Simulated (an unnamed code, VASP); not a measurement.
## One calculation of Cu, two programs

```
Cu
1.0
    -2.95106    0.00000    2.75911
     0.00000    2.95106   -2.75911
     0.00000   -2.95106   -2.75911
Cu
4
Direct
  0.50000 0.25000 0.75000
  0.00000 0.50000 0.50000
  0.50000 0.75000 0.25000
  0.00000 0.00000 0.00000
```

Alike in both runs: functional PBE; k mesh 14 × 14 × 14; occupations gaussian, width 0.1 eV; no spin polarisation.

The unnamed code relaxed the structure, and its values are those at the end. VASP's run is a single point on that final structure, the one shown.

|  | VASP | unnamed code |
| --- | --- | --- |
| version | VASP 6.6.1 | unnamed code |
| potentials or method | VASP PAW PBE potentials, release 64 (Cu_sv_GW) | scalar-relativistic, plane waves, PAW |
| plane-wave cutoff (eV) | 820 | 420 |
| valence electrons in the cell | 76 | 76 |

|  | VASP | unnamed code | unnamed code less VASP |
| --- | --- | --- | --- |
| gap on the k mesh at the Fermi level (eV) | none | none | - |
| pressure (GPa) | -1.7 | -0.1 | +1.65 |

A gap of «none» marks a metal or a gap that the smearing closes. With one functional, cell and mesh, what is left measures potentials, basis and numerics.

Run times:

- unnamed code: 28 s of wall time on 1 thread of an Intel Xeon 6975P-C (Granite Rapids), started by `dft run input.yaml --threads 1 --pin off --max-ram 2560MiB --backend cpu --events-out ev --progress --plain --runs-dir out`.

Each run was timed once on a shared host, so it is rough. The unnamed code's time covers its whole relaxation, of 2 steps. The unnamed code was a development build.
